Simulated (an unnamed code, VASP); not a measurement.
Ge2BiO2: VASP beside the unnamed code

File INCAR:

```
ALGO     = Normal         # electronic algorithm
EDIFF    = 1E-6           # SCF threshold, eV
EDIFFG   = -0.04          # ionic threshold
ENCUT    = 600            # plane-wave cutoff, eV
GGA      = PE             # functional
IBRION   = 2              # ionic algorithm
ISIF     = 3              # what is computed and relaxed
ISMEAR   = 0              # smearing method
LASPH    = True           # aspherical terms in the spheres
LCHARG   = False          # write CHGCAR
LREAL    = False          # projectors in reciprocal space
LWAVE    = False          # write WAVECAR
NELM     = 80             # most SCF steps
NSW      = 90             # ionic steps
PREC     = Accurate       # precision mode
SIGMA    = 0.1            # smearing width, eV
```

The input KPOINTS:

```
k-points
0
Gamma
  6 6 4
```

The input POSCAR:

```
Ge2BiO2
1.0
    4.3447533900      0.0000000000      0.0000000000
   -2.1723766900      3.7626668100      0.0000000000
    0.0000000000      0.0000000000      5.3170910400
Ge Bi O
2 1 2
Direct
    0.3333333300      0.6666666700      0.7264851800
    0.6666666700      0.3333333300      0.7264851800
    0.0000000000      0.0000000000      0.3368809400
    0.3333333300      0.6666666700      0.9774233800
    0.6666666700      0.3333333300      0.9774233800
```

Input for the unnamed code:

```yaml
crystal:
  lattice:
    - [4.34475339, 0.0, 0.0]
    - [-2.17237669, 3.76266681, 0.0]
    - [0.0, 0.0, 5.31709104]
  atoms:
    - { symbol: Ge, position: [0.33333333, 0.66666667, 0.72648518] }
    - { symbol: Ge, position: [0.66666667, 0.33333333, 0.72648518] }
    - { symbol: Bi, position: [0.0, 0.0, 0.33688094] }
    - { symbol: O, position: [0.33333333, 0.66666667, 0.97742338] }
    - { symbol: O, position: [0.66666667, 0.33333333, 0.97742338] }
basis:
  ecutwfc: 420
kpoints:
  mp_grid: { grid: [6, 6, 4] }
hamiltonian:
  xc: pbe
scf:
  occupations: { method: gaussian, width: 0.1 }
  lower_state_search: "off"
output:
  forces: true
  stress: true
  eigenvalues: true
relax:
  adjacent_minimum: "off"
  f_tol: 0.04
  max_steps: 70
  cell: { stress_tol: 0.4 }
```

Alike in both runs: task relaxation of cell and atoms; functional PBE; k mesh 6 × 6 × 4; occupations gaussian, width 0.1 eV; no spin polarisation.

|  | VASP | unnamed code |
| --- | --- | --- |
| version | VASP 6.6.1 | unnamed code |
| potentials or method | VASP PAW PBE potentials, release 64 (Ge_d, Bi_d, O) | scalar-relativistic, plane waves, PAW |
| plane-wave cutoff (eV) | 600 | 420 |
| valence electrons in the cell | 55 | 55 |

```tsv
	VASP	unnamed code	unnamed code less VASP
gap on the k mesh at the Fermi level, each at its own relaxed structure (eV)	none	none	-
relaxed volume (Å³/atom)	17.00	17.19	+0.188
relaxed length of the cell vector where the two differ most in proportion (Å)	4.832	4.913	+0.0804
```

A gap of «none» marks a metal or a gap that the smearing closes.

Spin-orbit coupling is off throughout.

Run times:

- unnamed code: 170 s of wall time on 1 thread of an Intel Xeon at 2.5 GHz (Skylake/Cascade Lake), started by `dft run input.yaml --threads 1 --pin off --max-ram 2560MiB --backend cpu --events-out ev --progress --plain --runs-dir out`.

Each time is that of a single run on a host shared with other jobs, which can slow it. The unnamed code's time covers its whole relaxation, of 14 steps. The unnamed code was a development build.
